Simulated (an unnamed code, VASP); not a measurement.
**YN: VASP beside the unnamed code**

```
Y N
1.0
     0.00000    2.45262    2.42139
     2.45262    0.00000    2.42139
     2.45262    2.45262    0.00000
Y N
1 1
Direct
  0.00000 0.00000 0.00000
  0.50000 0.50000 0.50000
```

Change from the starting cell: strained cell.

Alike in both runs: functional PBEsol; k mesh 10 × 10 × 10; occupations gaussian, width 0.01 eV; no spin polarisation.

The unnamed code relaxed the structure, and its values are those at the end. VASP's run is a single point on that final structure, the one shown.

```csv
,VASP,unnamed code
version,VASP 6.6.1,unnamed code
potentials or method,"VASP PAW PBE potentials, release 64 (Y_sv, N), cutoff 600 eV","scalar-relativistic, plane waves, PAW"
valence electrons in the cell,16,16
```

The unnamed code gave:

| Quantity | Value |
| --- | --- |
| gap on the k mesh at the Fermi level (eV) | 0.04 |
| least direct gap on the mesh (eV) | 0.46 |
| pressure (GPa) | -2.8 |

**Question.** What did VASP give for the same quantities?

**Answer.** gap on the k mesh at the Fermi level (eV): 0.04; least direct gap on the mesh (eV): 0.46; pressure (GPa): -3.0.

VASP's potentials were made for PBE, not for PBEsol, and the unnamed code warns of the same on its side. The unnamed code's warnings: stress scf threshold loose.

Cost of the runs:

|  | VASP | unnamed code |
| --- | --- | --- |
| wall time | not given | 1 s |
| run on | 1 core | 4 threads |
| processor | Intel Xeon 8259CL | Intel Xeon Platinum 8375C (Ice Lake) |
| launch command | `mpirun -np 1 vasp_std > vasp.out` | `dft run input.yaml --threads 4 --pin off --max-ram 10240MiB --backend cpu --events-out ev --progress --plain --runs-dir out` |

Each time is that of a single run on a host shared with other jobs, which can slow it. The unnamed code's time covers its whole relaxation. The unnamed code was a development build. These times show the scale of the cost.
